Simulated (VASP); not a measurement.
# MnPt (P4/mmm) in VASP: single point with LDA+U

Aim: the single point of MnPt with LDA+U.

All numbers are computed with VASP 6.6.1; they aren't measurements. Logs are shortened: lines on timing, memory, paths and dates and some standing lists are left out, and cuts for length are marked.

**1. The cell of the first run**

Symmetry: P4/mmm, No. 123, tetragonal system. The conventional cell has a = 2.870 Å, b = 2.870 Å, c = 3.711 Å, α = 90.00°, β = 90.00°, γ = 90.00°. Pt (site symmetry 4/mmm) has 8 Mn at 2.75 Å and 6 Pt at 2.87 to 3.71 Å within 3.8 Å. Mn (site symmetry 4/mmm) has 8 Pt at 2.75 Å and 6 Mn at 2.87 to 3.71 Å within 3.8 Å.

**2. Single point, LDA+U**

Input file POSCAR:

```
MnPt
1.0
    2.8697060000      0.0000000000      0.0000000000
    0.0000000000      2.8697060000      0.0000000000
    0.0000000000      0.0000000000      3.7113510000
Pt Mn
1 1
Direct
    0.5000000000      0.5000000000      0.5000000000
    0.0000000000      0.0000000000      0.0000000000
```

Input file INCAR.step1:

```
SYSTEM = MnPt
ALGO = Normal ; EDIFF = 1E-6
ENCUT = 520 ; GGA = CA
ISIF = 2 ; ISMEAR = -1
LASPH = .TRUE. ; LCHARG = .TRUE.
LDAU = .TRUE. ; LDAUJ = 0 0
LDAUL = 2 -1 ; LDAUPRINT = 1
LDAUTYPE = 2 ; LDAUU = 4.3 0
LMAXMIX = 4 ; LREAL = .FALSE.
LWAVE = .FALSE. ; NBANDS = 18
NELM = 150 ; PREC = Accurate
SIGMA = 0.1
```

Input file KPOINTS.step1:

```
k-points
0
G
  12 12 9
  0 0 0
```

Input file INCAR.step2:

```
SYSTEM = MnPt
ALGO = Normal ; EDIFF = 1E-6
ENCUT = 520 ; GGA = CA
ICHARG = 11 ; ISIF = 2
ISMEAR = -5 ; LASPH = .TRUE.
LCHARG = .FALSE. ; LDAU = .TRUE.
LDAUJ = 0 0 ; LDAUL = 2 -1
LDAUPRINT = 1 ; LDAUTYPE = 2
LDAUU = 4.3 0 ; LMAXMIX = 4
LORBIT = 10 ; LREAL = .FALSE.
LWAVE = .FALSE. ; NBANDS = 18
NEDOS = 1001 ; NELM = 150
PREC = Accurate ; SIGMA = 0.1
```

Input file KPOINTS.step2:

```
k-points
0
G
  18 18 14
  0 0 0
```

Potentials or basis: VASP PAW LDA potentials, release 64 (Pt, Mn_pv).

The run is started by

```sh
cat potpaw_LDA.64/Pt/POTCAR potpaw_LDA.64/Mn_pv/POTCAR > POTCAR
cp INCAR.step1 INCAR
cp KPOINTS.step1 KPOINTS
mpirun -np 1 vasp_std > vasp.out
cp INCAR.step2 INCAR
cp KPOINTS.step2 KPOINTS
mpirun -np 1 vasp_std > vasp.out
```

OUTCAR:

```text
SYSTEM = MnPt
   EDIFF = 1E-6
   ENCUT = 520
   GGA = CA
   ICHARG = 11
   ISIF = 2
   ISMEAR = -5
   LASPH = .TRUE.
   LORBIT = 10
   LREAL = .FALSE.
   NELM = 150
   PREC = Accurate

 ion  position               nearest neighbor table
   1  0.500  0.500  0.500-   2 2.75   2 2.75   2 2.75   2 2.75   2 2.75   2 2.75   2 2.75   2 2.75

   2  0.000  0.000  0.000-   1 2.75   1 2.75   1 2.75   1 2.75   1 2.75   1 2.75   1 2.75   1 2.75

  LATTYP: Found a simple tetragonal cell.
 ALAT       =     2.8697060000
 C/A-ratio  =     1.2932861415

  Lattice vectors:

 A1 = (   2.8697060000,   0.0000000000,   0.0000000000)
 A2 = (   0.0000000000,   2.8697060000,   0.0000000000)
 A3 = (   0.0000000000,   0.0000000000,   3.7113510000)

Analysis of symmetry for initial positions (statically):
=====================================================================
 Subroutine PRICEL returns:
 Original cell was already a primitive cell.

 Routine SETGRP: Setting up the symmetry group for a
 simple tetragonal supercell.

 Subroutine GETGRP returns: Found 16 space group operations
 (whereof 16 operations were pure point group operations)
 out of a pool of 16 trial point group operations.

The static configuration has the point symmetry D_4h.

Analysis of symmetry for dynamics (positions and initial velocities):
=====================================================================
 Subroutine PRICEL returns:
 Original cell was already a primitive cell.

 Routine SETGRP: Setting up the symmetry group for a
 simple tetragonal supercell.

 Subroutine GETGRP returns: Found 16 space group operations
 (whereof 16 operations were pure point group operations)
 out of a pool of 16 trial point group operations.

The dynamic configuration has the point symmetry D_4h.

 Subroutine INISYM returns: Found 16 space group operations
 (whereof 16 operations are pure point group operations),
 and found     1 'primitive' translations

----------------------------------------------------------------------------------------

                                     Primitive cell

  volume of cell :      30.5638

  direct lattice vectors                    reciprocal lattice vectors
     2.869706000  0.000000000  0.000000000     0.348467752  0.000000000  0.000000000
     0.000000000  2.869706000  0.000000000     0.000000000  0.348467752  0.000000000
     0.000000000  0.000000000  3.711351000     0.000000000  0.000000000  0.269443661

  length of vectors
     2.869706000  2.869706000  3.711351000     0.348467752  0.348467752  0.269443661

  position of ions in fractional coordinates (direct lattice)
     0.500000000  0.500000000  0.500000000
     0.000000000  0.000000000  0.000000000

  ion indices of the primitive-cell ions
   primitive index   ion index
                 1           1
                 2           2

----------------------------------------------------------------------------------------

 KPOINTS: k-points

Automatic generation of k-mesh.
 Grid dimensions read from file:
 generate k-points for:   18   18   14

 Generating k-lattice:

  Cartesian coordinates                     Fractional coordinates (reciprocal lattice)
     0.019359320  0.000000000  0.000000000     0.055555556  0.000000000  0.000000000
     0.000000000  0.019359320  0.000000000     0.000000000  0.055555556  0.000000000
     0.000000000  0.000000000  0.019245976     0.000000000  0.000000000  0.071428571

  Length of vectors
     0.019359320  0.019359320  0.019245976

  Shift w.r.t. Gamma in fractional coordinates (k-lattice)
     0.000000000  0.000000000  0.000000000

 TETIRR: Found   6804 inequivalent tetrahedra from    27216
[... 40 lines left out ...]
   NGXF,Y,Z  is equivalent  to a cutoff of  27.81, 27.81, 25.08 a.u.
 SYSTEM =  MnPt
   PREC   = accura    normal or accurate (medium, high low for compatibility)
   ISTART =      0    job   : 0-new  1-cont  2-samecut
   ICHARG =     11    charge: 1-file 2-atom 10-const
   ISPIN  =      1    spin polarized calculation?
   LNONCOLLINEAR =      F non collinear calculations
   LSORBIT =      F    spin-orbit coupling
   LASPH  =      T    aspherical Exc in radial PAW
   ENCUT  =  520.0 eV  38.22 Ry    6.18 a.u.   5.34  5.34  6.90*2*pi/ulx,y,z
   NELM   =    150;   NELMIN=  2; NELMDL=  0     # of ELM steps
   EDIFF  = 0.1E-05   stopping-criterion for ELM
   LREAL  =      F    real-space projection
   EDIFFG = 0.1E-04   stopping-criterion for IOM
   NSW    =      0    number of steps for IOM
   IBRION =     -1    ionic relax: 0-MD 1-quasi-New 2-CG
   NFREE  =      0    steps in history (QN), initial steepest desc. (CG)
   ISIF   =      2    stress and relaxation
   ISYM   =      2    0-nonsym 1-usesym 2-fastsym
   POTIM  = 0.5000    time-step for ionic-motion
   TEBEG  =    0.0;   TEEND  =   0.0 temperature during run
   PSTRESS=    0.0 pullay stress
   NELECT =      23.0000    total number of electrons
   NUPDOWN=      -1.0000    fix difference up-down
   EMIN   =  10.00;   EMAX   =-10.00  energy-range for DOS
   EFERMI =   0.00;   METHOD = LEGACY
   ISMEAR =    -5;   SIGMA  =   0.10  broadening in eV -4-tet -1-fermi 0-gaus
   EFERMI_NEDOS =   21; number of points for ismear=-14 and -15
   IALGO  =     38    algorithm
   IMIX   =      4    mixing-type and parameters
     AMIX     =   0.40;   BMIX     =  1.00
     AMIX_MAG =   1.60;   BMIX_MAG =  1.00
  volume/ion in A,a.u.               =      15.28       103.13
  Fermi-wavevector in a.u.,A,eV,Ry     =   1.489070  2.813935 30.168606  2.217330
  Thomas-Fermi vector in A             =   2.602025
   LORBIT       =     10    0 simple, 1 ext, 2 COOP (PROOUT), +10 PAW based schemes
 LDA+U is selected, type is set to LDAUTYPE =  2
   angular momentum for each species LDAUL =     2   -1
   U (eV)           for each species LDAUU =   4.3  0.0
   J (eV)           for each species LDAUJ =   0.0  0.0
   GGA     = CA    functional components
   LHFCALC =     F    Hartree Fock is set to
   AEXX    =    0.0000 exact exchange contribution
   IVDW    =     0    specifies the selected vdW correction
   LEPSILON=     F    determine dielectric tensor
   LRPA    =     F    only Hartree local field effects (RPA)
 non-spin polarized calculation
 Fermi weights with tetrahedron method with Bloechl corrections
  energy-cutoff  :      520.00
  volume of cell :       30.56
 maximum number of plane-waves:       840
 NGX is ok and might be reduce to    24

atom =   1  type =  1  l = 2

 onsite density matrix

spin component  1

  0.8626 -0.0000  0.0000  0.0000 -0.0000
 -0.0000  0.8166 -0.0000  0.0000  0.0000
  0.0000 -0.0000  0.8682  0.0000 -0.0000
  0.0000  0.0000  0.0000  0.8166  0.0000
 -0.0000  0.0000 -0.0000  0.0000  0.8278

spin component  2

  0.8626 -0.0000  0.0000  0.0000 -0.0000
 -0.0000  0.8166 -0.0000  0.0000  0.0000
  0.0000 -0.0000  0.8682  0.0000 -0.0000
  0.0000  0.0000  0.0000  0.8166  0.0000
 -0.0000  0.0000 -0.0000  0.0000  0.8278

 occupancies and eigenvectors

  o =  0.8166  v =  0.0000 -0.6111 -0.0000 -0.7915  0.0000  0.0000  0.0000  0.0000  0.0000  0.0000      0.0000  0.0000  0.0000  0.0000  0.0000  0.0000  0.0000  0.0000  0.0000  0.0000
  o =  0.8166  v =  0.0000  0.0000  0.0000  0.0000  0.0000  0.0000 -0.6111 -0.0000 -0.7915  0.0000      0.0000  0.0000  0.0000  0.0000  0.0000  0.0000  0.0000  0.0000  0.0000  0.0000
  o =  0.8166  v =  0.0000  0.0000  0.0000  0.0000  0.0000  0.0000  0.7915  0.0000 -0.6111 -0.0000      0.0000  0.0000  0.0000  0.0000  0.0000  0.0000  0.0000  0.0000  0.0000  0.0000
  o =  0.8166  v =  0.0000  0.7915  0.0000 -0.6111 -0.0000  0.0000  0.0000  0.0000  0.0000  0.0000      0.0000  0.0000  0.0000  0.0000  0.0000  0.0000  0.0000  0.0000  0.0000  0.0000
  o =  0.8278  v =  0.0000 -0.0000  0.0000  0.0000 -1.0000  0.0000  0.0000  0.0000  0.0000  0.0000      0.0000  0.0000  0.0000  0.0000  0.0000  0.0000  0.0000  0.0000  0.0000  0.0000
  o =  0.8278  v =  0.0000  0.0000  0.0000  0.0000  0.0000  0.0000 -0.0000  0.0000  0.0000 -1.0000      0.0000  0.0000  0.0000  0.0000  0.0000  0.0000  0.0000  0.0000  0.0000  0.0000
  o =  0.8626  v =  0.0000  0.0000  0.0000  0.0000  0.0000  1.0000  0.0000  0.0000  0.0000  0.0000      0.0000  0.0000  0.0000  0.0000  0.0000  0.0000  0.0000  0.0000  0.0000  0.0000
  o =  0.8626  v =  1.0000  0.0000  0.0000  0.0000  0.0000  0.0000  0.0000  0.0000  0.0000  0.0000      0.0000  0.0000  0.0000  0.0000  0.0000  0.0000  0.0000  0.0000  0.0000  0.0000
  o =  0.8682  v =  0.0000 -0.0000  1.0000  0.0000  0.0000  0.0000  0.0000  0.0000  0.0000  0.0000      0.0000  0.0000  0.0000  0.0000  0.0000  0.0000  0.0000  0.0000  0.0000  0.0000
  o =  0.8682  v =  0.0000  0.0000  0.0000  0.0000  0.0000  0.0000 -0.0000  1.0000  0.0000  0.0000      0.0000  0.0000  0.0000  0.0000  0.0000  0.0000  0.0000  0.0000  0.0000  0.0000

 number of electron      23.0000003 magnetization

 Free energy of the ion-electron system (eV)
  ---------------------------------------------------
  ext. energy  EPLUGINS =         0.00000000
  ---------------------------------------------------
  free energy    TOTEN  =       -13.53823110 eV

  energy without entropy =      -13.53823110  energy(sigma->0) =      -13.53823110

 E-fermi :   8.0895     XC(G=0): -12.9581

 val. band max:        8.1663358457   @ k =   0.1667   0.0000   0.5000
 cond. band min:       8.0560284133   @ k =   0.1111   0.1111   0.3571
 fundamental gap:     -0.1103074325
 Fermi energy:         8.0894999072

 k-point     1 :       0.0000    0.0000    0.0000
  band No.  band energies     occupation
      1     -39.4919      2.00000
      2     -39.4076      2.00000
      3     -39.4076      2.00000
      4      -0.0056      2.00000
      5       2.4312      2.00000
      6       2.4590      2.00000
[... 481 lines left out ...]
      5       3.3551      2.00000
      6       3.9784      2.00000
[... 10 lines left out ...]
     17      18.9046      0.00000
     18      20.8404      0.00000

 [... further k-points ...]
[... 5 lines left out ...]
  --------------------------------------------------------------------------------------
  -------------------------------------------------------------------------------------
  Total       -9.0228559     -9.0228559     -6.9101459      0.0000000      0.0000000      0.0000000
  in kB     -472.9854274   -472.9854274   -362.2354559      0.0000000      0.0000000      0.0000000
  external PRESSURE =    -436.0687702 kB  Pullay stress =       0.0000000 kB

 VOLUME and BASIS-vectors are now :
 -----------------------------------------------------------------------------
  energy-cutoff  :      520.00
  volume of cell :       30.56
      direct lattice vectors                 reciprocal lattice vectors
     2.869706000  0.000000000  0.000000000     0.348467752  0.000000000  0.000000000
     0.000000000  2.869706000  0.000000000     0.000000000  0.348467752  0.000000000
     0.000000000  0.000000000  3.711351000     0.000000000  0.000000000  0.269443661

 POSITION                                       TOTAL-FORCE (eV/Angst)
 -----------------------------------------------------------------------------------
      1.43485      1.43485      1.85568         0.000000      0.000000      0.000000
      0.00000      0.00000      0.00000         0.000000      0.000000      0.000000
 -----------------------------------------------------------------------------------
    total drift:                                0.000000      0.000000     -0.000000

  FREE ENERGIE OF THE ION-ELECTRON SYSTEM (eV)
  ---------------------------------------------------
  free  energy   TOTEN  =       -13.5382310994 eV

  energy  without entropy=      -13.5382310994  energy(sigma->0) =      -13.53823110

 total charge

# of ion       s       p       d       tot
------------------------------------------
    1        0.643   0.504   8.327   9.474
    2        0.289   6.208   4.980  11.477
--------------------------------------------------
tot          0.932   6.712  13.308  20.951
```

It took 3.5 min on 1 thread of Intel Xeon 8259CL, shared host; peak memory 0.36 GiB.

Results:

| Property | Result |
| --- | --- |
| Valence electrons inside the program's atomic spheres | Pt 9.47; Mn 11.48 |

Eigenvalues of the final occupation matrices:
| site | spin | trace | eigenvalues |
| --- | --- | --- | --- |
| site 1 d | 1 | 4.19 | 0.82 0.82 0.83 0.86 0.87 |
| site 1 d | 2 | 4.19 | 0.82 0.82 0.83 0.86 0.87 |

Caveat: spin-orbit coupling is left out, which moves the levels of the heavy elements; the run has no spin polarisation; U without spin polarisation on a metal has little footing; the U is typed as a test and isn't derived for this compound; tetrahedron occupations give inexact forces and stress in metals.
